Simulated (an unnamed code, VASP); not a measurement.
**Sb2Pt in VASP and in the unnamed code**

Contents of INCAR:

```
SYSTEM = Sb2Pt
ALGO = Normal ; EDIFF = 1E-7
EDIFFG = -0.05 ; ENCUT = 600
GGA = PE ; IBRION = 2
ISIF = 3 ; ISMEAR = 0
LASPH = .True. ; LCHARG = .False.
LREAL = .False. ; LWAVE = .False.
NELM = 80 ; NSW = 80
PREC = Accurate ; SIGMA = 0.1
```

Contents of KPOINTS:

```
k-points
0
Gamma
  6 6 6
  0 0 0
```

The input POSCAR:

```
Sb2Pt
1.0
    0.0000000000      3.2069532881      3.2069532881
    3.2069532881      0.0000000000      3.2069532881
    3.2069532881      3.2069532881      0.0000000000
Sb Pt
2 1
Direct
    0.2500000000      0.2500000000      0.2500000000
    0.7500000000      0.7500000000      0.7500000000
    0.0000000000      0.0000000000      0.0000000000
```

Input for the unnamed code:

```yaml
crystal:
  lattice:
    - [0.0, 3.2069532881, 3.2069532881]
    - [3.2069532881, 0.0, 3.2069532881]
    - [3.2069532881, 3.2069532881, 0.0]
  atoms:
    - { symbol: Sb, position: [0.25, 0.25, 0.25] }
    - { symbol: Sb, position: [0.75, 0.75, 0.75] }
    - { symbol: Pt, position: [0.0, 0.0, 0.0] }
basis:
  ecutwfc: 420
kpoints:
  mp_grid: { grid: [6, 6, 6] }
hamiltonian:
  xc: pbe
scf:
  occupations: { method: gaussian, width: 0.1 }
output:
  forces: true
  stress: true
  eigenvalues: true
relax:
  adjacent_minimum: "off"
  f_tol: 0.05
  max_steps: 60
  cell: { stress_tol: 0.5 }
```

Alike in both runs: task relaxation of cell and atoms; functional PBE; k mesh 6 × 6 × 6; occupations gaussian, width 0.1 eV; no spin polarisation.

```csv
,VASP,unnamed code
version,VASP 6.6.1,unnamed code
potentials or method,"VASP PAW PBE potentials, release 64 (Sb, Pt), cutoff 600 eV","scalar-relativistic, plane waves, PAW"
valence electrons in the cell,20,48
```

|  | VASP | unnamed code | unnamed code less VASP |
| --- | --- | --- | --- |
| gap on the k mesh at the Fermi level, each at its own relaxed structure (eV) | none | none | - |
| relaxed volume (Å³/atom) | 24.48 | 24.46 | -0.018 |
| relaxed length of the cell vector where the two differ most in proportion (Å) | 4.701 | 4.700 | -0.0011 |

A gap of «none» marks a metal or a gap that the smearing closes. VASP's potentials hold 20 valence electrons a cell and the unnamed code's 48, so a difference there can come from the potentials and not from the codes.

Neither program's run includes spin-orbit coupling.
